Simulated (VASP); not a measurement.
A run of VASP 6.6.1 is set up as follows.

The input INCAR:

```
  ALGO = Normal
  EDIFF = 1E-6
  ENCUT = 500
  GGA = PE
  GGA_COMPAT = F
  ISIF = 2
  ISMEAR = 0
  LASPH = T
  LCHARG = T
  LELF = T
  LREAL = F
  LVHAR = T
  LWAVE = F
  NBANDS = 19
  NELM = 120
  PREC = Accurate
  SIGMA = 0.1
```

File KPOINTS:

```
k-points
0
Gamma
  14 14 14
```

File POSCAR:

```
ZnS2
1.0
   -2.3503307507      2.3503307507      2.4876866714
    2.3503307507     -2.3503307507      2.4876866714
    2.3503307507      2.3503307507     -2.4876866714
Zn S
1 2
Direct
    0.5000000000      0.5000000000      0.0000000000
    0.2500000000      0.7500000000      0.5000000000
    0.7500000000      0.2500000000      0.5000000000
```

Potentials or basis: VASP PAW PBE potentials, release 64 (Zn, S).

Run with:

```console
$ cat potpaw_PBE.64/Zn/POTCAR potpaw_PBE.64/S/POTCAR > POTCAR
$ mpirun -np 1 vasp_std > vasp.out
```

**Question.** What does it give for the pressure?

**Answer.** 0.0 GPa.

**Question.** Predict the band gap on the k mesh.

**Answer.** Zero (bands 12 and 13 overlap by 2.18 eV).

Stress tensor (GPa, compression positive):
```
 0.08  0.00  0.00
 0.00  0.08  0.00
 0.00  0.00 -0.06
```

Time and hardware: the PBE single point behind this (3 atoms in its input) took 5.8 min of wall time on one MPI rank of Intel Xeon 8259CL. The host was shared with other jobs, which can slow a run.
